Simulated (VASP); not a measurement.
# Te2I3 (R-3m) in VASP: relaxation of cell and atoms with PBE

Aim: the relaxation of cell and atoms of Te2I3 with PBE.

All numbers are computed with VASP 6.6.1; they aren't measurements. Logs are shortened: lines on timing, memory, paths and dates and some standing lists are left out, and cuts for length are marked.

## (1) The cell of the first run

It takes space group R-3m (No. 166, trigonal). Conventional cell: a = 8.856 Å, b = 8.856 Å, c = 9.617 Å, α = 90.00°, β = 90.00°, γ = 120.00°. Within 3.9 Å of Te (site symmetry 3m) lie 3 I at 3.00 Å and 1 Te at 3.28 Å. I (site symmetry 2/m) has 2 Te at 3.00 Å within 3.9 Å.

The cell was generated, and may not be a known phase.

## (2) Relaxation of cell and atoms, PBE

The input, INCAR:

```
SYSTEM = Te2I3
ALGO = Normal
EDIFF = 1E-6
EDIFFG = -0.01
ENCUT = 600
GGA = PE
IBRION = 2
ISIF = 3
ISMEAR = 0
LASPH = .TRUE.
LCHARG = .FALSE.
LREAL = .FALSE.
LWAVE = .FALSE.
NELM = 100
NSW = 100
PREC = Accurate
SIGMA = 0.1
```

The input, KPOINTS:

```
k-points
0
G
  6 6 6
  0 0 0
```

The input, POSCAR:

```
Te2I3
1.0
    4.4277786294      2.5563791836      3.2056350536
   -4.4277786294      2.5563791836      3.2056350536
    0.0000000000     -5.1127583672      3.2056350536
Te I
2 3
Direct
    0.3295345049      0.3295345049      0.3295345049
    0.6704654951      0.6704654951      0.6704654951
    0.5000000000      0.0000000000      0.0000000000
    0.0000000000      0.5000000000      0.0000000000
    0.0000000000      0.0000000000      0.5000000000
```

Potentials or basis: VASP PAW PBE potentials, release 64 (Te, I).

The run is started by

```sh
> cat potpaw_PBE.64/Te/POTCAR potpaw_PBE.64/I/POTCAR > POTCAR
> mpirun -np 1 vasp_std > vasp.out
```

OUTCAR:

```text
SYSTEM = Te2I3
   EDIFF = 1E-6
   EDIFFG = -0.01
   ENCUT = 600
   GGA = PE
   IBRION = 2
   ISIF = 3
   ISMEAR = 0
   LASPH = .TRUE.
   LREAL = .FALSE.
   NELM = 100
   NSW = 100
   PREC = Accurate

 ion  position               nearest neighbor table
   1  0.330  0.330  0.330-   3 3.00   4 3.00   5 3.00   2 3.28
   2  0.670  0.670  0.670-   3 3.00   4 3.00   5 3.00   1 3.28
   3  0.500  0.000  0.000-   1 3.00   2 3.00
   4  0.000  0.500  0.000-   1 3.00   2 3.00
   5  0.000  0.000  0.500-   1 3.00   2 3.00

  LATTYP: Found a trigonal (rhomboedric) cell.
 ALAT       =     6.0345997563
 COS(alpha) =    -0.0767251405

  Lattice vectors:

 A1 = (   4.4277786294,   2.5563791836,   3.2056350536)
 A2 = (  -4.4277786294,   2.5563791836,   3.2056350536)
 A3 = (   0.0000000000,  -5.1127583672,   3.2056350536)

Analysis of symmetry for initial positions (statically):
=====================================================================
 Subroutine PRICEL returns:
 Original cell was already a primitive cell.

 Routine SETGRP: Setting up the symmetry group for a
 trigonal (rhombohedral) supercell.

 Subroutine GETGRP returns: Found 12 space group operations
 (whereof 12 operations were pure point group operations)
 out of a pool of 12 trial point group operations.

The static configuration has the point symmetry D_3d.

Analysis of symmetry for dynamics (positions and initial velocities):
=====================================================================
 Subroutine PRICEL returns:
 Original cell was already a primitive cell.

 Routine SETGRP: Setting up the symmetry group for a
 trigonal (rhombohedral) supercell.

 Subroutine GETGRP returns: Found 12 space group operations
 (whereof 12 operations were pure point group operations)
 out of a pool of 12 trial point group operations.

The dynamic configuration has the point symmetry D_3d.

 Subroutine INISYM returns: Found 12 space group operations
 (whereof 12 operations are pure point group operations),
 and found     1 'primitive' translations

----------------------------------------------------------------------------------------

                                     Primitive cell

[... 99 lines left out ...]
   NSW    =    100    number of steps for IOM
   IBRION =      2    ionic relax: 0-MD 1-quasi-New 2-CG
   NFREE  =      1    steps in history (QN), initial steepest desc. (CG)
   ISIF   =      3    stress and relaxation
   ISYM   =      2    0-nonsym 1-usesym 2-fastsym
   POTIM  = 0.5000    time-step for ionic-motion
   TEBEG  =    0.0;   TEEND  =   0.0 temperature during run
   PSTRESS=    0.0 pullay stress
   NELECT =      33.0000    total number of electrons
   NUPDOWN=      -1.0000    fix difference up-down
   EMIN   =  10.00;   EMAX   =-10.00  energy-range for DOS
   EFERMI =   0.00;   METHOD = LEGACY
   ISMEAR =     0;   SIGMA  =   0.10  broadening in eV -4-tet -1-fermi 0-gaus
   EFERMI_NEDOS =   21; number of points for ismear=-14 and -15
   IALGO  =     38    algorithm
   IMIX   =      4    mixing-type and parameters
     AMIX     =   0.40;   BMIX     =  1.00
     AMIX_MAG =   1.60;   BMIX_MAG =  1.00
  volume/ion in A,a.u.               =      43.54       293.83
  Fermi-wavevector in a.u.,A,eV,Ry     =   0.872879  1.649502 10.366517  0.761918
  Thomas-Fermi vector in A             =   1.992191
   LORBIT       =      0    0 simple, 1 ext, 2 COOP (PROOUT), +10 PAW based schemes
   GGA     = PE    functional components
   LHFCALC =     F    Hartree Fock is set to
   AEXX    =    0.0000 exact exchange contribution
   IVDW    =     0    specifies the selected vdW correction
   LEPSILON=     F    determine dielectric tensor
   LRPA    =     F    only Hartree local field effects (RPA)
 conjugate gradient relaxation of ions
 non-spin polarized calculation
 Gauss-broadening in eV      SIGMA  =   0.10
  energy-cutoff  :      600.00
  volume of cell :      217.71
 maximum number of plane-waves:      7298
   NGX = 25   NGY = 25   NGZ = 25

--------------------------------------- Ionic step        1  -------------------------------------------

 number of electron      33.0000002 magnetization

 Free energy of the ion-electron system (eV)
  ---------------------------------------------------
  ext. energy  EPLUGINS =         0.00000000
  ---------------------------------------------------
  free energy    TOTEN  =       -10.59046519 eV

  energy without entropy =      -10.57708358  energy(sigma->0) =      -10.58377439

------------------------ aborting loop because EDIFF is reached ----------------------------------------

  FORCE on cell =-STRESS in cart. coord.  units (eV):
  Direction    XX          YY          ZZ          XY          YZ          ZX
  --------------------------------------------------------------------------------------
  -------------------------------------------------------------------------------------
  Total        0.0410178      0.0410178     -0.0292943      0.0000000     -0.0000000      0.0000000
  in kB        0.3018605      0.3018605     -0.2155844      0.0000000     -0.0000000      0.0000000
  external PRESSURE =       0.1293788 kB  Pullay stress =       0.0000000 kB
[... 143 lines left out ...]
--------------------------------------- Ionic step        5  -------------------------------------------

 number of electron      33.0000001 magnetization

 Free energy of the ion-electron system (eV)
  ---------------------------------------------------
  ext. energy  EPLUGINS =         0.00000000
  ---------------------------------------------------
  free energy    TOTEN  =       -10.59080893 eV

  energy without entropy =      -10.57788369  energy(sigma->0) =      -10.58434631

 E-fermi :   2.9014     XC(G=0):  -7.8733

 val. band max:        2.8394598607   @ k =  -0.3333  -0.3333   0.1667
 cond. band min:       2.9171609626   @ k =  -0.3333   0.3333   0.1667
 fundamental gap:      0.0777011019
 Fermi energy:         2.9014349845

 k-point     1 :       0.0000    0.0000    0.0000
  band No.  band energies     occupation
      1     -10.3529      2.00000
      2      -9.2223      2.00000
      3      -9.2223      2.00000
      4      -7.8818      2.00000
      5      -7.2650      2.00000
      6      -1.3306      2.00000
[... 541 lines left out ...]
     19       4.5487      0.00000
     20       5.1719      0.00000

 [... further k-points ...]

------------------------ aborting loop because EDIFF is reached ----------------------------------------

  FORCE on cell =-STRESS in cart. coord.  units (eV):
  Direction    XX          YY          ZZ          XY          YZ          ZX
  --------------------------------------------------------------------------------------
  -------------------------------------------------------------------------------------
  Total       -0.0306297     -0.0306297     -0.0346635     -0.0000000     -0.0000000     -0.0000000
  in kB       -0.2254667     -0.2254667     -0.2551594     -0.0000000     -0.0000000     -0.0000000
  external PRESSURE =      -0.2353643 kB  Pullay stress =       0.0000000 kB
[... 20 lines left out ...]
  FREE ENERGIE OF THE ION-ELECTRON SYSTEM (eV)
  ---------------------------------------------------
  free  energy   TOTEN  =       -10.5908089264 eV

  energy  without entropy=      -10.5778836933  energy(sigma->0) =      -10.58434631

 reached required accuracy - stopping structural energy minimisation
```

CONTCAR:

```text
Te2I3
   1.00000000000000
     4.4337656796049636    2.5598358086475024    3.1962059675767152
    -4.4337656796049636    2.5598358086475024    3.1962059675767152
     0.0000000000000000   -5.1196716172950048    3.1962059675767152
  Te              I
     2     3
Direct
     0.3303156177230968    0.3303156177230968    0.3303156177230968
     0.6696843822769032    0.6696843822769032    0.6696843822769032
     0.5000000000000000    0.0000000000000000    0.0000000000000000
     0.0000000000000000    0.5000000000000000    0.0000000000000000
     0.0000000000000000    0.0000000000000000    0.5000000000000000

  0.00000000E+00  0.00000000E+00  0.00000000E+00
  0.00000000E+00  0.00000000E+00  0.00000000E+00
  0.00000000E+00  0.00000000E+00  0.00000000E+00
  0.00000000E+00  0.00000000E+00  0.00000000E+00
  0.00000000E+00  0.00000000E+00  0.00000000E+00
```

It took 3.3 min on 1 thread of Intel Xeon 8481C, shared host; peak memory 0.44 GiB.

Results:

- Free energy: -10.5908 eV
- Relaxed volume: 43.53 Å³/atom
- Relaxed cell: a = 6.035 Å, b = 6.035 Å, c = 6.035 Å, α = 94.55°, β = 94.55°, γ = 94.55°
- Space group after relaxing (to 0.1 Å): R-3m (No. 166)
- Energy gained by relaxing: 0.1 meV/atom
- Ionic steps: 5
- Pressure after relaxing: 0.0 GPa
- Largest force after relaxing: 0.005 eV/Å
- Band gap on the k mesh: zero (an odd number of electrons rules out a gap without spin polarisation)

Forces in eV/Å, atoms in the order of the input:
```
Te   0.000  0.000  0.005
Te   0.000  0.000 -0.005
I    0.000  0.000  0.000
I    0.000  0.000  0.000
I    0.000  0.000  0.000
```

Step by step:
```csv
step,energy change (eV),largest force (eV/Å),pressure (GPa),volume (Å³)
1,0.0000,0.0274,0.01,217.71
2,-0.0001,0.0205,-0.01,217.82
3,-0.0002,0.0057,-0.06,218.06
4,-0.0002,0.0054,-0.05,217.96
5,-0.0003,0.0050,-0.02,217.66
```

Final structure:
```xyz
5
Lattice="4.4338 2.5598 3.1962 -4.4338 2.5598 3.1962 0.0000 -5.1197 3.1962" Properties=species:S:1:pos:R:3 pbc="T T T"
Te    0.0000    0.0000    3.1673
Te    0.0000    0.0000    6.4213
I     2.2169    1.2799    1.5981
I    -2.2169    1.2799    1.5981
I     0.0000   -2.5598    1.5981
```

Caveat: spin-orbit coupling is left out, which moves the levels of the heavy elements; an odd number of electrons without spin polarisation forces a metal; a magnetic or distorted state may lie lower.

The gap in the log of VASP goes by the Fermi energy; the results here count the filled bands.